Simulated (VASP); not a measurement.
# YN (Fm-3m) in VASP: notebook

YN is run at these levels: PBE; tasks: single point.

All numbers are computed with VASP 6.6.1; they aren't measurements. Logs are shortened: lines on timing, memory, paths and dates and some standing lists are left out, and cuts for length are marked.

### Step 1. The cell of the first run

The structure is cubic, space group Fm-3m (No. 225). The conventional cell has a = 4.857 Å, b = 4.857 Å, c = 4.857 Å, α = 90.00°, β = 90.00°, γ = 90.00°. Within 3.2 Å of Y (site symmetry m-3m) lie 6 N at 2.43 Å. N (site symmetry m-3m) has 6 Y at 2.43 Å within 3.2 Å.

### Step 2. Single point, PBE (strained cell)

INCAR

```
SYSTEM = YN
ALGO     = Normal         ! electronic algorithm
EDIFF    = 1E-6           ! SCF threshold, eV
ENCUT    = 600            ! plane-wave cutoff, eV
GGA      = PE             ! functional
GGA_COMPAT= .False.      
ISIF     = 2              ! what is computed and relaxed
ISMEAR   = 0              ! smearing method
LASPH    = .True.         ! aspherical terms in the spheres
LCHARG   = .False.        ! write CHGCAR
LREAL    = .False.        ! projectors in reciprocal space
LWAVE    = .False.        ! write WAVECAR
NBANDS   = 15             ! bands
NELM     = 120            ! most SCF steps
PREC     = Accurate       ! precision mode
SIGMA    = 0.01           ! smearing width, eV
```

KPOINTS

```
k-points
0
Gamma
  10 10 10
  0 0 0
```

POSCAR

```
YN
1.0
    0.0000000000      2.4284844017      2.4284844017
    2.4284844017      0.0000000000      2.4284844017
    2.4284844017      2.4284844017      0.0000000000
Y N
1 1
Direct
    0.0000000000      0.0000000000      0.0000000000
    0.5000000000      0.5000000000      0.5000000000
```

Potentials or basis: VASP PAW PBE potentials, release 64 (Y_sv, N).

Command:

```console
$ cat potpaw_PBE.64/Y_sv/POTCAR potpaw_PBE.64/N/POTCAR > POTCAR
$ mpirun -np 1 vasp_std > vasp.out
```

OUTCAR:

```text
SYSTEM = YN
   EDIFF = 1E-6
   ENCUT = 600
   GGA = PE
   ISIF = 2
   ISMEAR = 0
   LASPH = .True.
   LREAL = .False.
   NELM = 120
   PREC = Accurate

 ion  position               nearest neighbor table
   1  0.000  0.000  0.000-   2 2.43   2 2.43   2 2.43   2 2.43   2 2.43   2 2.43
   2  0.500  0.500  0.500-   1 2.43   1 2.43   1 2.43   1 2.43   1 2.43   1 2.43

  LATTYP: Found a face centered cubic cell.
 ALAT       =     4.8569688034

  Lattice vectors:

 A1 = (   0.0000000000,   2.4284844017,   2.4284844017)
 A2 = (   2.4284844017,   0.0000000000,   2.4284844017)
 A3 = (   2.4284844017,   2.4284844017,   0.0000000000)

Analysis of symmetry for initial positions (statically):
=====================================================================
 Subroutine PRICEL returns:
 Original cell was already a primitive cell.

 Routine SETGRP: Setting up the symmetry group for a
 face centered cubic supercell.

 Subroutine GETGRP returns: Found 48 space group operations
 (whereof 48 operations were pure point group operations)
 out of a pool of 48 trial point group operations.

The static configuration has the point symmetry O_h .

Analysis of symmetry for dynamics (positions and initial velocities):
=====================================================================
 Subroutine PRICEL returns:
 Original cell was already a primitive cell.

 Routine SETGRP: Setting up the symmetry group for a
 face centered cubic supercell.

 Subroutine GETGRP returns: Found 48 space group operations
 (whereof 48 operations were pure point group operations)
 out of a pool of 48 trial point group operations.

The dynamic configuration has the point symmetry O_h .

 Subroutine INISYM returns: Found 48 space group operations
 (whereof 48 operations are pure point group operations),
 and found     1 'primitive' translations

----------------------------------------------------------------------------------------

                                     Primitive cell

  volume of cell :      28.6442

  direct lattice vectors                    reciprocal lattice vectors
     0.000000000  2.428484402  2.428484402    -0.205889731  0.205889731  0.205889731
     2.428484402  0.000000000  2.428484402     0.205889731 -0.205889731  0.205889731
     2.428484402  2.428484402  0.000000000     0.205889731  0.205889731 -0.205889731

  length of vectors
     3.434395577  3.434395577  3.434395577     0.356611475  0.356611475  0.356611475

  position of ions in fractional coordinates (direct lattice)
     0.000000000  0.000000000  0.000000000
     0.500000000  0.500000000  0.500000000

  ion indices of the primitive-cell ions
   primitive index   ion index
                 1           1
                 2           2

----------------------------------------------------------------------------------------

 KPOINTS: k-points

Automatic generation of k-mesh.
 Grid dimensions read from file:
 generate k-points for:   10   10   10

 Generating k-lattice:

  Cartesian coordinates                     Fractional coordinates (reciprocal lattice)
    -0.020588973  0.020588973  0.020588973     0.100000000  0.000000000  0.000000000
     0.020588973 -0.020588973  0.020588973     0.000000000  0.100000000  0.000000000
     0.020588973  0.020588973 -0.020588973     0.000000000  0.000000000  0.100000000

  Length of vectors
     0.035661147  0.035661147  0.035661147

  Shift w.r.t. Gamma in fractional coordinates (k-lattice)
     0.000000000  0.000000000  0.000000000

 Subroutine IBZKPT returns following result:
 ===========================================

 Found     47 irreducible k-points:

 Following reciprocal coordinates:
            Coordinates               Weight
  0.000000  0.000000  0.000000      1.000000
  0.100000  0.000000  0.000000      8.000000
  0.200000  0.000000  0.000000      8.000000
  0.300000  0.000000  0.000000      8.000000
  0.400000  0.000000  0.000000      8.000000
  0.500000  0.000000  0.000000      4.000000
[... 16 lines left out ...]
  0.300000  0.300000  0.000000      6.000000
  0.400000  0.300000  0.000000     24.000000
 [... further k-points ...]
   k-points           NKPTS =     47   k-points in BZ     NKDIM =     47   number of bands    NBANDS=     15
   number of dos      NEDOS =    301   number of ions     NIONS =      2
   total plane-waves  NPLWV =  21952
   dimension x,y,z NGX =    28 NGY =   28 NGZ =   28
   dimension x,y,z NGXF=    56 NGYF=   56 NGZF=   56
   ions per type =               1   1
   NGX,Y,Z   is equivalent  to a cutoff of  13.55, 13.55, 13.55 a.u.
   NGXF,Y,Z  is equivalent  to a cutoff of  27.11, 27.11, 27.11 a.u.
 SYSTEM =  YN
   PREC   = accura    normal or accurate (medium, high low for compatibility)
   ISTART =      0    job   : 0-new  1-cont  2-samecut
   ICHARG =      2    charge: 1-file 2-atom 10-const
   ISPIN  =      1    spin polarized calculation?
   LNONCOLLINEAR =      F non collinear calculations
   LSORBIT =      F    spin-orbit coupling
   LASPH  =      T    aspherical Exc in radial PAW
   ENCUT  =  600.0 eV  44.10 Ry    6.64 a.u.   6.86  6.86  6.86*2*pi/ulx,y,z
   NELM   =    120;   NELMIN=  2; NELMDL= -5     # of ELM steps
   EDIFF  = 0.1E-05   stopping-criterion for ELM
   LREAL  =      F    real-space projection
   EDIFFG = 0.1E-04   stopping-criterion for IOM
   NSW    =      0    number of steps for IOM
   IBRION =     -1    ionic relax: 0-MD 1-quasi-New 2-CG
   NFREE  =      0    steps in history (QN), initial steepest desc. (CG)
   ISIF   =      2    stress and relaxation
   ISYM   =      2    0-nonsym 1-usesym 2-fastsym
   POTIM  = 0.5000    time-step for ionic-motion
   TEBEG  =    0.0;   TEEND  =   0.0 temperature during run
   PSTRESS=    0.0 pullay stress
   NELECT =      16.0000    total number of electrons
   NUPDOWN=      -1.0000    fix difference up-down
   EMIN   =  10.00;   EMAX   =-10.00  energy-range for DOS
   EFERMI =   0.00;   METHOD = LEGACY
   ISMEAR =     0;   SIGMA  =   0.01  broadening in eV -4-tet -1-fermi 0-gaus
   EFERMI_NEDOS =   21; number of points for ismear=-14 and -15
   IALGO  =     38    algorithm
   IMIX   =      4    mixing-type and parameters
     AMIX     =   0.40;   BMIX     =  1.00
     AMIX_MAG =   1.60;   BMIX_MAG =  1.00
  volume/ion in A,a.u.               =      14.32        96.65
  Fermi-wavevector in a.u.,A,eV,Ry     =   1.348247  2.547818 24.732267  1.817770
  Thomas-Fermi vector in A             =   2.475932
   LORBIT       =      0    0 simple, 1 ext, 2 COOP (PROOUT), +10 PAW based schemes
   GGA     = PE    functional components
   LHFCALC =     F    Hartree Fock is set to
   AEXX    =    0.0000 exact exchange contribution
   IVDW    =     0    specifies the selected vdW correction
   LEPSILON=     F    determine dielectric tensor
   LRPA    =     F    only Hartree local field effects (RPA)
 non-spin polarized calculation
 Gauss-broadening in eV      SIGMA  =   0.01
  energy-cutoff  :      600.00
  volume of cell :       28.64
 maximum number of plane-waves:       982
   NGX = 13   NGY = 13   NGZ = 13

 number of electron      16.0000001 magnetization

 Free energy of the ion-electron system (eV)
  ---------------------------------------------------
  ext. energy  EPLUGINS =         0.00000000
  ---------------------------------------------------
  free energy    TOTEN  =       -18.21724893 eV

  energy without entropy =      -18.21724893  energy(sigma->0) =      -18.21724893

 E-fermi :   4.3512     XC(G=0): -11.3421

 val. band max:        4.2723632096   @ k =   0.0000   0.0000   0.0000
 cond. band min:       4.4260862343   @ k =   0.5000   0.5000   0.0000
 fundamental gap:      0.1537230247
 Fermi energy:         4.3511960609

 k-point     1 :       0.0000    0.0000    0.0000
  band No.  band energies     occupation
      1     -36.4748      2.00000
      2     -16.1008      2.00000
      3     -16.1008      2.00000
      4     -16.1008      2.00000
      5      -8.6930      2.00000
      6       4.2724      2.00000
      7       4.2724      2.00000
      8       4.2724      2.00000
      9       7.4434      0.00000
     10       7.4434      0.00000
     11       7.4434      0.00000
     12       8.6079      0.00000
     13       9.4719      0.00000
     14       9.4719      0.00000
     15      15.1697      0.00000

 k-point     2 :       0.1000    0.0000    0.0000
  band No.  band energies     occupation
      1     -36.4625      2.00000
      2     -16.2350      2.00000
      3     -16.1094      2.00000
      4     -16.1094      2.00000
      5      -8.5085      2.00000
      6       3.6440      2.00000
      7       3.9237      2.00000
      8       3.9237      2.00000
      9       7.5235      0.00000
     10       7.6942      0.00000
     11       7.6942      0.00000
     12       9.1844      0.00000
     13       9.9912      0.00000
     14       9.9912      0.00000
     15      15.8332      0.00000

 k-point     3 :       0.2000    0.0000    0.0000
  band No.  band energies     occupation
      1     -36.4302      2.00000
      2     -16.5630      2.00000
      3     -16.1317      2.00000
      4     -16.1317      2.00000
      5      -8.0406      2.00000
      6       2.4260      2.00000
      7       3.2192      2.00000
      8       3.2192      2.00000
      9       7.7549      0.00000
     10       8.3610      0.00000
     11       8.3610      0.00000
     12      10.4010      0.00000
     13      11.2308      0.00000
     14      11.2308      0.00000
     15      17.4108      0.00000
[... 343 lines left out ...]
 k-point    23 :       0.3000    0.3000    0.0000
  band No.  band energies     occupation
      1     -36.3626      2.00000
      2     -16.7899      2.00000
      3     -16.3296      2.00000
      4     -16.3296      2.00000
      5      -7.9185      2.00000
      6       1.6548      2.00000
      7       3.7672      2.00000
      8       3.7672      2.00000
      9       5.1951      0.00000
     10      10.4236      0.00000
     11      10.5345      0.00000
     12      11.0147      0.00000
     13      11.0147      0.00000
     14      14.7066      0.00000
     15      20.1919      0.00000

 k-point    24 :       0.4000    0.3000    0.0000
  band No.  band energies     occupation
      1     -36.3369      2.00000
      2     -16.9066      2.00000
      3     -16.4007      2.00000
      4     -16.3647      2.00000
      5      -7.9100      2.00000
      6       1.8758      2.00000
      7       3.3099      2.00000
      8       3.5807      2.00000
      9       5.4071      0.00000
     10      11.0879      0.00000
     11      11.1939      0.00000
     12      11.5871      0.00000
     13      11.5898      0.00000
     14      14.8793      0.00000
     15      18.1390      0.00000

 [... further k-points ...]

------------------------ aborting loop because EDIFF is reached ----------------------------------------

  FORCE on cell =-STRESS in cart. coord.  units (eV):
  Direction    XX          YY          ZZ          XY          YZ          ZX
  --------------------------------------------------------------------------------------
  -------------------------------------------------------------------------------------
  Total        0.8676917      0.8676917      0.8676917      0.0000000      0.0000000     -0.0000000
  in kB       48.5333301     48.5333301     48.5333301      0.0000000      0.0000000     -0.0000000
  external PRESSURE =      48.5333301 kB  Pullay stress =       0.0000000 kB

 VOLUME and BASIS-vectors are now :
 -----------------------------------------------------------------------------
  energy-cutoff  :      600.00
  volume of cell :       28.64
      direct lattice vectors                 reciprocal lattice vectors
     0.000000000  2.428484402  2.428484402    -0.205889731  0.205889731  0.205889731
     2.428484402  0.000000000  2.428484402     0.205889731 -0.205889731  0.205889731
     2.428484402  2.428484402  0.000000000     0.205889731  0.205889731 -0.205889731

 POSITION                                       TOTAL-FORCE (eV/Angst)
 -----------------------------------------------------------------------------------
      0.00000      0.00000      0.00000        -0.000000     -0.000000     -0.000000
      2.42848      2.42848      2.42848         0.000000      0.000000      0.000000
 -----------------------------------------------------------------------------------
    total drift:                                0.000000      0.000000      0.000000

  FREE ENERGIE OF THE ION-ELECTRON SYSTEM (eV)
  ---------------------------------------------------
  free  energy   TOTEN  =       -18.2172489263 eV

  energy  without entropy=      -18.2172489263  energy(sigma->0) =      -18.21724893
```

Wall time 17 s (1 thread of Intel Xeon 8259CL, shared host); peak memory 0.19 GiB.

What came out:

```
Free energy            : -18.2172 eV
Pressure               : 4.9 GPa
Band gap on the k mesh : 0.15 eV (least direct gap 0.53 eV)
```

Levels at points of the mesh, in eV from the valence-band top:
| k point | band 4 | band 5 | band 6 | band 7 | band 8 | band 9 | band 10 | band 11 | band 12 | band 13 |
| --- | --- | --- | --- | --- | --- | --- | --- | --- | --- | --- |
| (0.00, 0.00, 0.00) | -20.37 | -12.97 | 0.00 | 0.00 | 0.00 | 3.17 | 3.17 | 3.17 | 4.34 | 5.20 |
| (0.50, 0.00, 0.00) | -20.46 | -11.11 | -4.14 | -2.30 | -2.30 | 5.80 | 6.49 | 6.49 | 6.86 | 10.40 |
| (0.50, 0.50, 0.00) | -20.72 | -12.54 | -1.46 | -0.37 | -0.37 | 0.15 | 6.98 | 7.43 | 8.07 | 8.07 |

Caveat: the cell differs from its parent crystal (strained cell); the cell stands under pressure; semilocal functionals underestimate gaps, and a narrow one can read as zero. A k mesh can miss the band edges.

### Step 3. Single point, PBE

INCAR

```
PREC = Accurate
ENCUT = 600
EDIFF = 1E-6
ISMEAR = 0
SIGMA = 0.01
LREAL = F
LASPH = T
NELM = 120
ALGO = Normal
ISIF = 2
LWAVE = F
LCHARG = T
GGA = PE
LELF = T
LVHAR = T
NBANDS = 15
GGA_COMPAT = F
```

KPOINTS

```
Automatic mesh
0
Gamma
  10 10 10
```

POSCAR is that of step 2.

Potentials or basis: VASP PAW PBE potentials, release 64 (Y_sv, N).

Command:

```console
$ cat potpaw_PBE.64/Y_sv/POTCAR potpaw_PBE.64/N/POTCAR > POTCAR
$ mpirun -np 1 vasp_std > vasp.out
```

OUTCAR:

```text
PREC = Accurate
   ENCUT = 600
   EDIFF = 1E-6
   ISMEAR = 0
   LREAL = F
   LASPH = T
   NELM = 120
   ISIF = 2
   GGA = PE

 ion  position               nearest neighbor table
   1  0.000  0.000  0.000-   2 2.43   2 2.43   2 2.43   2 2.43   2 2.43   2 2.43
   2  0.500  0.500  0.500-   1 2.43   1 2.43   1 2.43   1 2.43   1 2.43   1 2.43

  LATTYP: Found a face centered cubic cell.
 ALAT       =     4.8569688034

  Lattice vectors:

 A1 = (   0.0000000000,   2.4284844017,   2.4284844017)
 A2 = (   2.4284844017,   0.0000000000,   2.4284844017)
 A3 = (   2.4284844017,   2.4284844017,   0.0000000000)

Analysis of symmetry for initial positions (statically):
=====================================================================
 Subroutine PRICEL returns:
 Original cell was already a primitive cell.

 Routine SETGRP: Setting up the symmetry group for a
 face centered cubic supercell.

 Subroutine GETGRP returns: Found 48 space group operations
 (whereof 48 operations were pure point group operations)
 out of a pool of 48 trial point group operations.

The static configuration has the point symmetry O_h .

[... 173 lines left out ...]
      5      -8.6930      2.00000
      6       4.2724      2.00000
      7       4.2724      2.00000
      8       4.2724      2.00000
      9       7.4434      0.00000
     10       7.4434      0.00000
     11       7.4434      0.00000
     12       8.6079      0.00000
     13       9.4719      0.00000
     14       9.4719      0.00000
[... 401 lines left out ...]
      2     -16.9066      2.00000
      3     -16.4007      2.00000
      4     -16.3647      2.00000
      5      -7.9100      2.00000
      6       1.8758      2.00000
      7       3.3099      2.00000
      8       3.5807      2.00000
      9       5.4071      0.00000
     10      11.0879      0.00000
     11      11.1939      0.00000
     12      11.5871      0.00000
     13      11.5898      0.00000
     14      14.8793      0.00000
     15      18.1390      0.00000

 [... further k-points ...]

------------------------ aborting loop because EDIFF is reached ----------------------------------------

  FORCE on cell =-STRESS in cart. coord.  units (eV):
  Direction    XX          YY          ZZ          XY          YZ          ZX
  --------------------------------------------------------------------------------------
  -------------------------------------------------------------------------------------
  Total        0.8676917      0.8676917      0.8676917      0.0000000      0.0000000     -0.0000000
  in kB       48.5333301     48.5333301     48.5333301      0.0000000      0.0000000     -0.0000000
  external PRESSURE =      48.5333301 kB  Pullay stress =       0.0000000 kB

 VOLUME and BASIS-vectors are now :
 -----------------------------------------------------------------------------
  energy-cutoff  :      600.00
  volume of cell :       28.64
      direct lattice vectors                 reciprocal lattice vectors
     0.000000000  2.428484402  2.428484402    -0.205889731  0.205889731  0.205889731
     2.428484402  0.000000000  2.428484402     0.205889731 -0.205889731  0.205889731
     2.428484402  2.428484402  0.000000000     0.205889731  0.205889731 -0.205889731

 POSITION                                       TOTAL-FORCE (eV/Angst)
 -----------------------------------------------------------------------------------
      0.00000      0.00000      0.00000        -0.000000     -0.000000     -0.000000
      2.42848      2.42848      2.42848         0.000000      0.000000      0.000000
 -----------------------------------------------------------------------------------
    total drift:                                0.000000      0.000000      0.000000

  FREE ENERGIE OF THE ION-ELECTRON SYSTEM (eV)
  ---------------------------------------------------
  free  energy   TOTEN  =       -18.2172489263 eV

  energy  without entropy=      -18.2172489263  energy(sigma->0) =      -18.21724893
```

OSZICAR:

```text
N       E                     dE             d eps       ncg     rms          rms(c)
DAV:   1     0.588465282788E+02    0.58847E+02   -0.92021E+03  1410   0.120E+03
DAV:   2    -0.186962198534E+02   -0.77543E+02   -0.70790E+02  1919   0.253E+02
DAV:   3    -0.218429439850E+02   -0.31467E+01   -0.31241E+01  1813   0.437E+01
DAV:   4    -0.219064287339E+02   -0.63485E-01   -0.63459E-01  1706   0.562E+00
DAV:   5    -0.219073494015E+02   -0.92067E-03   -0.92065E-03  1718   0.602E-01    0.322E+01
DAV:   6    -0.184608404482E+02    0.34465E+01   -0.87174E+00  1606   0.257E+01    0.339E+01
DAV:   7    -0.182427045018E+02    0.21814E+00   -0.56956E-01  1782   0.672E+00    0.245E+01
DAV:   8    -0.182423927936E+02    0.31171E-03   -0.24765E-01  2167   0.455E+00    0.107E+01
DAV:   9    -0.182167192408E+02    0.25674E-01   -0.38846E-02  1937   0.203E+00    0.175E+00
DAV:  10    -0.182172362704E+02   -0.51703E-03   -0.42617E-03  1586   0.591E-01    0.388E-01
DAV:  11    -0.182172548495E+02   -0.18579E-04   -0.20178E-04  1796   0.131E-01    0.283E-01
DAV:  12    -0.182172480485E+02    0.68010E-05   -0.12637E-05  1810   0.345E-02    0.868E-02
DAV:  13    -0.182172489263E+02   -0.87782E-06   -0.20939E-06  1494   0.145E-02
   1 F= -.18217249E+02 E0= -.18217249E+02  d E =-.744708E-29
```

Wall time 17 s (1 thread of Intel Xeon 8259CL, shared host); peak memory 0.19 GiB.

What came out:

| Quantity | Value |
| --- | --- |
| Free energy | -18.2172 eV |
| Pressure | 4.9 GPa |
| Band gap on the k mesh | 0.15 eV (least direct gap 0.53 eV) |

Levels at points of the mesh, in eV from the valence-band top:
| k point | band 4 | band 5 | band 6 | band 7 | band 8 | band 9 | band 10 | band 11 | band 12 | band 13 |
| --- | --- | --- | --- | --- | --- | --- | --- | --- | --- | --- |
| (0.00, 0.00, 0.00) | -20.37 | -12.97 | 0.00 | 0.00 | 0.00 | 3.17 | 3.17 | 3.17 | 4.34 | 5.20 |
| (0.50, 0.00, 0.00) | -20.46 | -11.11 | -4.14 | -2.30 | -2.30 | 5.80 | 6.49 | 6.49 | 6.86 | 10.40 |
| (0.50, 0.50, 0.00) | -20.72 | -12.54 | -1.46 | -0.37 | -0.37 | 0.15 | 6.98 | 7.43 | 8.07 | 8.07 |

Caveat: the cell stands under pressure; semilocal functionals underestimate gaps, and a narrow one can read as zero.
